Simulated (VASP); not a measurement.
# NaCuH3 in VASP: further runs, part 2 of 2

VASP 6.6.1. Earlier steps stand in the parts before.

## 3. Single point, PBE

This run uses another cell than the first one, of 8.60 Å³/atom.

Contents of INCAR:

```
SYSTEM = NaCuH3
PREC = Accurate
ENCUT = 600
EDIFF = 1E-6
ISMEAR = 0
SIGMA = 0.1
LREAL = .FALSE.
LASPH = .TRUE.
NELM = 120
ALGO = Normal
ISIF = 2
LWAVE = .FALSE.
LCHARG = .FALSE.
GGA = PE
NBANDS = 18
GGA_COMPAT = .FALSE.
```

Contents of KPOINTS:

```
Automatic mesh
0
G
  6 6 6
  0 0 0
```

Contents of POSCAR:

```
NaCuH3
1.0
    3.5055256058      0.0000000000      0.0000000000
    0.0000000000      3.5055256058      0.0000000000
    0.0000000000      0.0000000000      3.5004358923
Na Cu H
1 1 3
Direct
    0.0000000000      0.0000000000      0.0000000000
    0.5000000000      0.5000000000      0.5000000000
    0.0000000000      0.5000000000      0.5000000000
    0.5000000000      0.0000000000      0.5000000000
    0.5000000000      0.5000000000      0.0000000000
```

Potentials or basis: VASP PAW PBE potentials, release 64 (Na_pv, Cu, H).

Started as:

```console
$ cat potpaw_PBE.64/Na_pv/POTCAR potpaw_PBE.64/Cu/POTCAR potpaw_PBE.64/H/POTCAR > POTCAR
$ mpirun -np 1 vasp_std > vasp.out
```

OUTCAR:

```text
SYSTEM = NaCuH3
   PREC = Accurate
   ENCUT = 600
   EDIFF = 1E-6
   ISMEAR = 0
   LREAL = .FALSE.
   LASPH = .TRUE.
   NELM = 120
   ISIF = 2
   GGA = PE

 ion  position               nearest neighbor table
   1  0.000  0.000  0.000-
   2  0.500  0.500  0.500-   5 1.75   5 1.75   3 1.75   4 1.75   4 1.75   3 1.75
   3  0.000  0.500  0.500-   2 1.75   2 1.75
   4  0.500  0.000  0.500-   2 1.75   2 1.75
   5  0.500  0.500  0.000-   2 1.75   2 1.75

  LATTYP: Found a simple tetragonal cell.
 ALAT       =     3.5055256058
 C/A-ratio  =     0.9985480883

  Lattice vectors:

 A1 = (   3.5055256058,   0.0000000000,   0.0000000000)
 A2 = (   0.0000000000,   3.5055256058,   0.0000000000)
 A3 = (   0.0000000000,   0.0000000000,   3.5004358923)

Analysis of symmetry for initial positions (statically):
=====================================================================
 Subroutine PRICEL returns:
 Original cell was already a primitive cell.

 Routine SETGRP: Setting up the symmetry group for a
[... 175 lines left out ...]

 val. band max:        3.1292885411   @ k =   0.1667   0.1667   0.1667
 cond. band min:       3.2796346196   @ k =   0.1667   0.0000   0.0000
 fundamental gap:      0.1503460785
 Fermi energy:         3.2077803746

 k-point     1 :       0.0000    0.0000    0.0000
  band No.  band energies     occupation
      1     -20.7438      2.00000
      2     -20.7438      2.00000
      3     -20.7436      2.00000
      4      -6.2593      2.00000
      5      -2.4236      2.00000
      6      -2.4161      2.00000
[... 481 lines left out ...]
      5      -1.9215      2.00000
      6      -1.7201      2.00000
[... 10 lines left out ...]
     17      14.3403      0.00000
     18      16.2510      0.00000

 [... further k-points ...]

------------------------ aborting loop because EDIFF is reached ----------------------------------------

  FORCE on cell =-STRESS in cart. coord.  units (eV):
  Direction    XX          YY          ZZ          XY          YZ          ZX
  --------------------------------------------------------------------------------------
  -------------------------------------------------------------------------------------
  Total        0.0435075      0.0435075      0.0588809      0.0000000      0.0000000      0.0000000
  in kB        1.6204908      1.6204908      2.1930892      0.0000000      0.0000000      0.0000000
  external PRESSURE =       1.8113570 kB  Pullay stress =       0.0000000 kB

 VOLUME and BASIS-vectors are now :
 -----------------------------------------------------------------------------
  energy-cutoff  :      600.00
  volume of cell :       43.02
      direct lattice vectors                 reciprocal lattice vectors
     3.505525606  0.000000000  0.000000000     0.285263927  0.000000000  0.000000000
     0.000000000  3.505525606  0.000000000     0.000000000  0.285263927  0.000000000
     0.000000000  0.000000000  3.500435892     0.000000000  0.000000000  0.285678707

 POSITION                                       TOTAL-FORCE (eV/Angst)
 -----------------------------------------------------------------------------------
      0.00000      0.00000      0.00000         0.000000      0.000000      0.000000
      1.75276      1.75276      1.75022         0.000000      0.000000      0.000000
      0.00000      1.75276      1.75022         0.000000      0.000000      0.000000
      1.75276      0.00000      1.75022         0.000000      0.000000      0.000000
      1.75276      1.75276      0.00000         0.000000      0.000000      0.000000
 -----------------------------------------------------------------------------------
    total drift:                                0.000000      0.000000      0.000000

  FREE ENERGIE OF THE ION-ELECTRON SYSTEM (eV)
  ---------------------------------------------------
  free  energy   TOTEN  =       -15.3114501598 eV

  energy  without entropy=      -15.3082723059  energy(sigma->0) =      -15.30986123
```

Wall time 25 s (1 thread of Intel Xeon 8481C, shared host); peak memory 0.18 GiB.

What came out:

```yaml
Free_energy: -15.3115 eV
Pressure: 0.2 GPa
Band_gap_on_the_k_mesh: zero (an odd number of electrons rules out a gap without spin polarisation)
```

Levels at points of the mesh, in eV from the Fermi level:
| k point | band 8 | band 9 | band 10 | band 11 | band 12 | band 13 | band 14 | band 15 |
| --- | --- | --- | --- | --- | --- | --- | --- | --- |
| (0.00, 0.00, 0.00) | -3.43 | -3.43 | 1.83 | 1.85 | 4.83 | 4.83 | 4.86 | 8.84 |
| (0.50, 0.00, 0.00) | -3.58 | -3.42 | -3.26 | 2.31 | 6.40 | 6.43 | 6.76 | 8.72 |
| (0.50, 0.50, 0.00) | -3.57 | -3.57 | -3.51 | -2.53 | 3.30 | 8.13 | 8.65 | 8.65 |
| (0.00, 0.00, 0.50) | -3.58 | -3.41 | -3.26 | 2.30 | 6.41 | 6.41 | 6.75 | 8.71 |
| (0.50, 0.00, 0.50) | -3.57 | -3.57 | -3.52 | -2.52 | 3.31 | 8.11 | 8.64 | 8.64 |
| (0.50, 0.50, 0.50) | -3.85 | -3.85 | -3.51 | -3.51 | 0.89 | 4.80 | 4.80 | 4.80 |

Caveat: an odd number of electrons without spin polarisation forces a metal; a magnetic or distorted state may lie lower.

## 4. Single point, PBE (8.09 Å³/atom)

This run uses another cell than the first one, of 8.09 Å³/atom.

Contents of INCAR:

```
PREC = Accurate ; ENCUT = 600
EDIFF = 1E-6 ; ISMEAR = 0
SIGMA = 0.1 ; LREAL = F
LASPH = T ; NELM = 120
ALGO = Normal ; ISIF = 2
LWAVE = F ; LCHARG = T
GGA = PE ; LELF = T
LVHAR = T ; NBANDS = 18
GGA_COMPAT = F
```

Contents of KPOINTS:

```
Automatic mesh
0
Gamma
  10 10 10
```

POSCAR, as its differences from that of step 3:

```diff
@@ -2,5 +2,5 @@
 1.0
-    3.5055256058      0.0000000000      0.0000000000
-    0.0000000000      3.5055256058      0.0000000000
-    0.0000000000      0.0000000000      3.5004358923
+    3.4323022496      0.0000000000      0.0000000000
+    0.0000000000      3.4323022496      0.0000000000
+    0.0000000000      0.0000000000      3.4323022496
 Na Cu H
```

Started as:

```console
$ cat potpaw_PBE.64/Na_pv/POTCAR potpaw_PBE.64/Cu/POTCAR potpaw_PBE.64/H/POTCAR > POTCAR
$ mpirun -np 1 vasp_std > vasp.out
```

Wall time 33 s (1 thread of Intel Xeon 8481C, shared host); peak memory 0.19 GiB.

Results (log left out):

```
Free energy            : -15.2811 eV
Pressure               : 5.0 GPa
Band gap on the k mesh : zero (an odd number of electrons rules out a gap without spin polarisation)
```

Levels at points of the mesh, in eV from the Fermi level:
```
           k point  band 7  band 8  band 9  band 10  band 11  band 12  band 13  band 14  band 15  band 16
(0.00, 0.00, 0.00)   -3.29   -3.29   -3.29     2.30     2.30     5.24     5.24     5.24     9.65    14.18
(0.50, 0.00, 0.00)   -3.46   -3.46   -3.28    -3.10     2.81     6.87     6.87     7.35     9.10    11.11
(0.50, 0.50, 0.00)   -3.89   -3.45   -3.45    -3.38    -2.31     3.69     8.93     9.20     9.20     9.43
(0.50, 0.50, 0.50)   -3.76   -3.76   -3.76    -3.37    -3.37     1.32     5.20     5.20     5.20     9.26
```

Caveat: the cell stands under pressure; an odd number of electrons without spin polarisation forces a metal; a magnetic or distorted state may lie lower.

## 5. Relaxation of cell and atoms, PBE

This run uses another cell than the first one, of 8.63 Å³/atom.

Contents of INCAR:

```
ALGO = Normal ; EDIFF = 1E-7
EDIFFG = -0.04 ; ENCUT = 600
GGA = PE ; GGA_COMPAT = False
IBRION = 2 ; ISIF = 3
ISMEAR = 0 ; LASPH = True
LCHARG = False ; LREAL = False
LWAVE = False ; NELM = 120
NELMIN = 4 ; NSW = 90
PREC = Accurate ; SIGMA = 0.1
```

Contents of KPOINTS:

```
k-points
0
Gamma
  6 6 6
```

POSCAR, as its differences from that of step 4:

```diff
@@ -2,5 +2,5 @@
 1.0
-    3.4323022496      0.0000000000      0.0000000000
-    0.0000000000      3.4323022496      0.0000000000
-    0.0000000000      0.0000000000      3.4323022496
+    3.4411657704      0.0000000000      0.0000000000
+    0.0000000000      3.4411657704      0.0000000000
+    0.0000000000      0.0000000000      3.6455067629
 Na Cu H
```

Started as:

```console
$ cat potpaw_PBE.64/Na_pv/POTCAR potpaw_PBE.64/Cu/POTCAR potpaw_PBE.64/H/POTCAR > POTCAR
$ mpirun -np 1 vasp_std > vasp.out
```

Wall time 76 s (1 thread of Intel Xeon 8481C, shared host); peak memory 0.18 GiB.

The run converged. Its results:

* Free energy: -15.3115 eV
* Relaxed volume: 8.61 Å³/atom
* Relaxed cell: a = 3.508 Å, b = 3.508 Å, c = 3.500 Å, α = 90.00°, β = 90.00°, γ = 90.00°
* Space group after relaxing (to 0.1 Å): Pm-3m (No. 221)
* Energy gained by relaxing: 2.3 meV/atom
* Ionic steps: 6
* Pressure after relaxing: 0.1 GPa
* Band gap on the k mesh: zero (an odd number of electrons rules out a gap without spin polarisation)

Stress tensor (GPa, compression positive):
```
0.08 0.00 0.00
0.00 0.08 0.00
0.00 0.00 0.18
```

Step by step:
| step | energy change (eV) | largest force (eV/Å) | pressure (GPa) | volume (Å³) |
| --- | --- | --- | --- | --- |
| 1 | 0.0000 | 0.0000 | 0.17 | 43.17 |
| 2 | -0.0024 | 0.0000 | 0.04 | 43.22 |
| 3 | -0.0078 | 0.0000 | -0.29 | 43.39 |
| 4 | -0.0102 | 0.0000 | -0.81 | 43.68 |
| 5 | -0.0104 | 0.0000 | -0.71 | 43.62 |
| 6 | -0.0115 | 0.0000 | 0.12 | 43.07 |

Final structure:
```
Na Cu H
1.0
     3.50779    0.00000    0.00000
     0.00000    3.50779    0.00000
     0.00000    0.00000    3.50000
Na Cu H
1 1 3
Direct
  0.00000 0.00000 0.00000
  0.50000 0.50000 0.50000
  0.00000 0.50000 0.50000
  0.50000 0.00000 0.50000
  0.50000 0.50000 0.00000
```

Levels at points of the mesh, in eV from the Fermi level:
| k point | band 9 | band 10 | band 11 | band 12 | band 13 | band 14 |
| --- | --- | --- | --- | --- | --- | --- |
| (0.00, 0.00, 0.00) | -3.43 | 1.83 | 1.85 | 4.82 | 4.82 | 4.87 |
| (0.50, 0.00, 0.00) | -3.41 | -3.26 | 2.31 | 6.39 | 6.44 | 6.76 |
| (0.50, 0.50, 0.00) | -3.56 | -3.51 | -2.53 | 3.30 | 8.13 | 8.66 |
| (0.00, 0.00, 0.50) | -3.41 | -3.26 | 2.30 | 6.41 | 6.41 | 6.74 |
| (0.50, 0.00, 0.50) | -3.56 | -3.51 | -2.52 | 3.31 | 8.09 | 8.63 |
| (0.50, 0.50, 0.50) | -3.84 | -3.51 | -3.50 | 0.89 | 4.80 | 4.80 |

Caveat: an odd number of electrons without spin polarisation forces a metal; a magnetic or distorted state may lie lower.

## 6. The runs side by side

```tsv
task	cell	k mesh	gap on the mesh (eV)	pressure (GPa)
single point	a = 3.395 Å, 5 atoms	10 × 10 × 10	none	7.9
single point	a = 3.506, b = 3.506, c = 3.500 Å, 5 atoms	6 × 6 × 6	none	0.2
single point	a = 3.432 Å, 5 atoms	10 × 10 × 10	none	5.0
relaxation of cell and atoms	relaxed from a = 3.441, b = 3.441, c = 3.646 Å, 5 atoms	6 × 6 × 6	none	0.1
```

Alike in all rows: level PBE; potentials or basis VASP PAW PBE potentials, release 64 (Na_pv, Cu, H); no spin polarisation; cutoff (eV) 600; smearing gaussian 0.1 eV.

Caveats: an odd number of electrons without spin polarisation forces a metal; a magnetic or distorted state may lie lower; the cell stands under pressure (at least some runs).

Total energies depend on the potentials used, so only differences within one code and one set of settings carry meaning.

The gap in the log of VASP goes by the Fermi energy; the results here count the filled bands.